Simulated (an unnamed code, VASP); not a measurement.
## One calculation of Pb, two programs

```
Pb
1.0
     0.00000    2.52093    2.52093
     2.52093    0.00000    2.52093
     2.52093    2.52093    0.00000
Pb
1
Direct
  0.00000 0.00000 0.00000
```

Alike in both runs: functional PBE; k mesh 14 × 14 × 14; occupations gaussian, width 0.1 eV; no spin polarisation.

The unnamed code relaxed the structure, and its values are those at the end. VASP's run is a single point on that final structure, the one shown.

|  | VASP | unnamed code |
| --- | --- | --- |
| version | VASP 6.6.1 | unnamed code |
| potentials or method | VASP PAW PBE potentials, release 64 (Pb_d) | scalar-relativistic, plane waves, PAW |
| plane-wave cutoff (eV) | 500 | 600 |
| valence electrons in the cell | 14 | 14 |

|  | VASP | unnamed code | unnamed code less VASP |
| --- | --- | --- | --- |
| gap on the k mesh at the Fermi level (eV) | none | none | - |
| pressure (GPa) | -0.1 | 0.0 | +0.05 |

A gap of «none» marks a metal or a gap that the smearing closes. With one functional, cell and mesh, what is left measures potentials, basis and numerics.

Neither program's run includes spin-orbit coupling.

How long it took:

- unnamed code: 3.2 s of wall time on 4 threads of an AMD EPYC 7R43 (Zen 3), started by `dft run input.yaml --threads 4 --pin off --max-ram 10240MiB --backend cpu --events-out ev --progress --plain --runs-dir out`.

Each run was timed once on a shared host, so it is rough. The unnamed code's time covers its whole relaxation, of 4 steps. The unnamed code was a development build.
